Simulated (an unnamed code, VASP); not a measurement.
**YTi in VASP and in the unnamed code**

Contents of INCAR:

```
SYSTEM = YTi
PREC = Accurate
ENCUT = 550
EDIFF = 1E-6
ISMEAR = -1
SIGMA = 0.05
LREAL = .False.
LASPH = .True.
NELM = 300
ALGO = All
ISIF = 2
LWAVE = .False.
LCHARG = .False.
GGA = PE
NBANDS = 18
GGA_COMPAT = .False.
ISEARCH = 1
KPAR = 4
```

Contents of KPOINTS:

```
regular mesh
0
Gamma
  8 8 8
  0 0 0
```

Contents of POSCAR:

```
YTi
1.0
    3.4938514525      0.0000000000      0.0000000000
    0.0000000000      3.4938514525      0.0000000000
    0.0000000000      0.0000000000      3.4938514525
Y Ti
1 1
Direct
    0.5000000000      0.5000000000      0.5000000000
    0.0000000000      0.0000000000      0.0000000000
```

Contents of input.yaml:

```yaml
crystal:
  lattice:
    - [3.4938514525, 0.0, 0.0]
    - [0.0, 3.4938514525, 0.0]
    - [0.0, 0.0, 3.4938514525]
  atoms:
    - { symbol: "Y", position: [0.5, 0.5, 0.5] }
    - { symbol: Ti, position: [0.0, 0.0, 0.0] }
kpoints:
  mp_grid: { grid: [8, 8, 8] }
scf:
  occupations: { method: fermi_dirac, width: 0.05 }
hamiltonian:
  xc: pbe
  pseudopotentials: { kind: all_electron, lapw: { basis_error: 0.0005 } }
output:
  forces: true
  stress: true
  eigenvalues: true
```

Change from the starting cell: volume scaled by 0.94.

Alike in both runs: task single point; functional PBE; k mesh 8 × 8 × 8; occupations fermi-dirac, width 0.05 eV; no spin polarisation.

|  | VASP | unnamed code |
| --- | --- | --- |
| version | VASP 6.6.1 | unnamed code |
| potentials or method | VASP PAW PBE potentials, release 64 (Y_sv, Ti_sv), cutoff 550 eV | all-electron LAPW, scalar-relativistic |

The unnamed code gave:

```
gap on the k mesh at the Fermi level (eV) : none
pressure (GPa)                            : 8.3
```

Problem. What did VASP give for the same quantities?

Solution. gap on the k mesh at the Fermi level (eV): none; pressure (GPa): 8.1.

A gap of «none» marks a metal or a gap that the smearing closes. The unnamed code ran all-electron here, and VASP with PAW potentials.

Run times:

- unnamed code: 8.2 s of wall time on 1 thread of an Arm Neoverse V2, started by `dft run input.yaml --threads 1 --pin off --max-ram 3072MiB --backend cpu --events-out ev --progress --plain --runs-dir out`.

Each run was timed once on a host shared with other jobs, which can slow it. A time includes anything else that the run computed. The unnamed code was a development build. These times show the scale of the cost.
